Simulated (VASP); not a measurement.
Input of a VASP 6.6.1 run:

INCAR

```
SYSTEM = WS2
PREC = Accurate
ENCUT = 400
EDIFF = 1E-6
ISMEAR = 0
SIGMA = 0.04
LREAL = .False.
LASPH = .True.
NELM = 120
ALGO = Normal
ISIF = 2
LWAVE = .False.
LCHARG = .True.
LDIPOL = .True.
IDIPOL = 3
DIPOL = 0.5 0.5 0.644
GGA = PS
LELF = .True.
LVHAR = .True.
LVACPOTAV = .True.
NBANDS = 20
GGA_COMPAT = .False.
NELMDL = -8
```

The input KPOINTS:

```
Automatic mesh
0
Gamma
  12 12 1
  0 0 0
```

POSCAR

```
WS2
1.0
    3.1456669137      0.0000000000      0.0000000000
   -1.5728334569      2.7242274591      0.0000000000
    0.0000000000      0.0000000000     25.4348492254
S W
2 1
Direct
    0.3333333333      0.6666666667      0.5814931371
    0.3333333333      0.6666666667      0.7059708311
    1.0000000000      0.0000000000      0.6444587450
```

Potentials or basis: VASP PAW PBE potentials, release 64 (S, W_sv).

Command:

```bash
$ cat potpaw_PBE.64/S/POTCAR potpaw_PBE.64/W_sv/POTCAR > POTCAR
$ mpirun -np 1 vasp_std > vasp.out
```

Problem. Predict the largest force.

Solution. 0.598 eV/Å.

Problem. Predict the band gap on the k mesh.

Solution. 1.95 eV (least direct gap 1.98 eV).

Forces on the atoms (eV/Å):
```
S    0.000  0.000  0.594
S    0.000  0.000  0.004
W    0.000  0.000 -0.598
```

Caveat: the PAW data sets were made with another functional, which shifts forces and pressure a little; spin-orbit coupling is left out, which moves the levels of the heavy elements.

The PBEsol single point behind this (3 atoms in its input) took 1.8 min of wall time on one MPI rank of AMD EPYC 7R43 (Zen 3). The host was shared with other jobs.
